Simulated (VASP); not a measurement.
Set up this calculation in VASP 6.6.1, as the native input.

```
Task                   : single point
Functional             : PBE
Potentials or basis    : VASP PAW PBE potentials, release 64 (O, Li_sv)
Cutoff                 : 750 eV
k mesh                 : 3 × 3 × 3
Occupations            : gaussian, width 0.01 eV
Spin                   : no spin polarisation
Dipole correction      : no
Further INCAR settings : ALGO = Normal; EDIFF = 1e-06; NBANDS = 13
```

The structure of Li2O lies in POSCAR:

```
Li2O
1.0
    0.0000000000      2.2728699200      2.2728699200
    2.2728699200      0.0000000000      2.2728699200
    2.2728699200      2.2728699200      0.0000000000
O Li
1 2
Direct
    0.0000000000      0.0000000000      0.0000000000
    0.2500000000      0.2500000000      0.2500000000
    0.7500000000      0.7500000000      0.7500000000
```

The input as run:

INCAR

```
PREC = Accurate
ENCUT = 750
EDIFF = 1E-6
ISMEAR = 0
SIGMA = 0.01
LREAL = F
LASPH = T
NELM = 120
ALGO = Normal
ISIF = 2
LWAVE = F
LCHARG = F
GGA = PE
NBANDS = 13
GGA_COMPAT = F
```

KPOINTS

```
regular mesh
0
Gamma
  3 3 3
```

Potentials or basis: VASP PAW PBE potentials, release 64 (O, Li_sv).

Run with:

```sh
$ cat potpaw_PBE.64/O/POTCAR potpaw_PBE.64/Li_sv/POTCAR > POTCAR
$ mpirun -np 1 vasp_std > vasp.out
```

It gave:

| Property | Result |
| --- | --- |
| Pressure | 4.5 GPa |
| Band gap on the k mesh | 5.62 eV, direct |

Caveat: the k points lie up to 0.80 Å⁻¹ apart.

Wall time 2.7 s on 1 thread of Intel(R) Xeon(R) 6975P-C (Granite Rapids), on a shared host, peak memory 0.15 GiB.
